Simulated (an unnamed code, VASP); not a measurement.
**Two plane-wave programs on TePb**

The input POSCAR:

```
TePb
1.0
    0.0000000000      3.2523979746      3.2523979746
    3.2523979746      0.0000000000      3.2523979746
    3.2523979746      3.2523979746      0.0000000000
Pb Te
1 1
Direct
    0.0000000000      0.0000000000      0.0000000000
    0.5000000000      0.5000000000      0.5000000000
```

The input INCAR.step1:

```
PREC = Accurate
ENCUT = 520
EDIFF = 1E-5
ISMEAR = -1
SIGMA = 0.05
LREAL = F
LASPH = T
NELM = 60
ALGO = Normal
ISIF = 2
LWAVE = T
LCHARG = F
NBANDS = 17
GGA = PE
```

File INCAR.step2:

```
PREC = Accurate
ENCUT = 520
EDIFF = 1E-7
ISMEAR = -1
SIGMA = 0.05
LREAL = F
LASPH = T
NELM = 60
ALGO = Normal
ISIF = 2
LWAVE = F
LCHARG = F
GGA = B5
LHFCALC = T
AEXX = 0.5
ALDAX = 0.5
AGGAX = 0.5
AGGAC = 1.0
ALDAC = 0.0
PRECFOCK = Normal
NBANDS = 17
ISTART = 1
```

The input KPOINTS:

```
regular mesh
0
Gamma
  4 4 4
```

File input.yaml:

```yaml
crystal:
  lattice:
    - [0.0, 3.2523979746, 3.2523979746]
    - [3.2523979746, 0.0, 3.2523979746]
    - [3.2523979746, 3.2523979746, 0.0]
  atoms:
    - { symbol: Pb, position: [0.0, 0.0, 0.0] }
    - { symbol: Te, position: [0.5, 0.5, 0.5] }
hamiltonian:
  xc: { name: BHLYP }
  pseudopotentials: { kind: paw }
kpoints:
  mp_grid: { grid: [4, 4, 4] }
scf:
  occupations: { method: fermi_dirac, width: 0.05 }
output:
  forces: true
  stress: true
  eigenvalues: true
```

Alike in both runs: task single point; functional BHLYP; k mesh 4 × 4 × 4; occupations fermi-dirac, width 0.05 eV; no spin polarisation.

|  | VASP | unnamed code |
| --- | --- | --- |
| version | VASP 6.6.1 | unnamed code |
| potentials or method | VASP PAW PBE potentials, release 64 (Pb_d, Te) | unnamed-code PAW |
| plane-wave cutoff (eV) | 520 | 420 |
| valence electrons in the cell | 20 | 30 |

VASP gave:

```
gap on the k mesh at the Fermi level (eV) : 2.97
least direct gap on the mesh (eV)         : 2.97
pressure (GPa)                            : 2.0
```

**Question.** Which values does the unnamed code return?

**Answer.** gap on the k mesh at the Fermi level (eV): 2.97; least direct gap on the mesh (eV): 2.97; pressure (GPa): 2.6.

VASP's potentials were made for PBE, not for BHLYP. With one functional, cell and mesh, what is left measures potentials, basis and numerics. VASP's potentials hold 20 valence electrons a cell and the unnamed code's 30, so a difference there can come from the potentials and not from the codes.

Spin-orbit coupling is off throughout.

Run times:

|  | VASP | unnamed code |
| --- | --- | --- |
| wall time | not given | 13 s |
| run on | 1 core | 2 threads |
| processor | AMD EPYC 7R13 (Zen 3) | Intel Xeon Platinum 8581C (Emerald Rapids) |
| launch command | `mpirun -np 1 vasp_std > vasp.out` | `dft run input.yaml --threads 2 --pin off --max-ram 5632MiB --backend cpu --events-out ev --progress --plain --runs-dir out` |

Each time is that of a single run on a host shared with other jobs, which can slow it. A time includes anything else that the run computed. The unnamed code was a development build.
